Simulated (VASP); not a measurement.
Wanted: the native input for a VASP 6.6.1 run.

```
Task                   : relaxation of cell and atoms
Functional             : PBE
Potentials or basis    : VASP PAW PBE potentials, release 64 (W_sv, Au, N)
Cutoff                 : 600 eV
k mesh                 : 3 × 3 × 2
Occupations            : gaussian, width 0.15 eV
Spin                   : no spin polarisation
Dipole correction      : no
Further INCAR settings : ALGO = Normal; EDIFF = 1e-06; IBRION = 2; EDIFFG = -0.08; NSW = 36; ISIF = 3
```

The structure of W2AuN3 lies in POSCAR:

```
W2AuN3
1.0
    4.0897417100      0.0000000000      0.0000000000
   -2.0448708500      3.5418202100      0.0000000000
    0.0000000000      0.0000000000      6.5904600400
W Au N
2 1 3
Direct
    0.3333333300      0.6666666700      0.2586412700
    0.6666666700      0.3333333300      0.7413587300
    0.0000000000      0.0000000000      0.0000000000
    0.0000000000      0.0000000000      0.5000000000
    0.6666666700      0.3333333300      0.3570564700
    0.3333333300      0.6666666700      0.6429435300
```

The cell was generated, and may not be a known phase.

One way to write it, as run:

INCAR

```
SYSTEM = W2AuN3
PREC = Accurate
ENCUT = 600
EDIFF = 1E-6
ISMEAR = 0
SIGMA = 0.15
LREAL = .FALSE.
LASPH = .TRUE.
NELM = 60
ALGO = Normal
ISIF = 3
LWAVE = .FALSE.
LCHARG = .FALSE.
GGA = PE
IBRION = 2
NSW = 36
EDIFFG = -0.08
```

KPOINTS

```
Automatic mesh
0
G
  3 3 2
  0 0 0
```

Potentials or basis: VASP PAW PBE potentials, release 64 (W_sv, Au, N).

Run with:

```sh
$ cat potpaw_PBE.64/W_sv/POTCAR potpaw_PBE.64/Au/POTCAR potpaw_PBE.64/N/POTCAR > POTCAR
$ mpirun -np 1 vasp_std > vasp.out
```

Results of the run:

* Relaxed volume: 12.28 Å³/atom
* Relaxed cell: a = 3.605 Å, b = 3.605 Å, c = 6.547 Å, α = 90.00°, β = 90.00°, γ = 120.00°
* Space group after relaxing (to 0.1 Å): P-3m1 (No. 164)
* Energy gained by relaxing: 1594.7 meV/atom
* Ionic steps: 22
* Pressure after relaxing: -0.8 GPa
* Largest force after relaxing: 0.075 eV/Å
* Band gap on the k mesh: zero (bands 27 and 28 overlap by 1.52 eV)

Caveat: the k points lie up to 0.67 Å⁻¹ apart in the final cell, too coarse for converged energies and pressures of a metal; the volume moved by over 15 % at a fixed basis, so the end points are rough; spin-orbit coupling is left out, which moves the levels of the heavy elements; the relaxation stopped at a loose force limit of 0.08 eV/Å, so its end isn't a converged minimum.

Run time: 5.1 min on 1 thread of AMD EPYC 9R45 96-Core Processor (Zen 5), with other jobs on the host, peak memory 0.25 GiB.
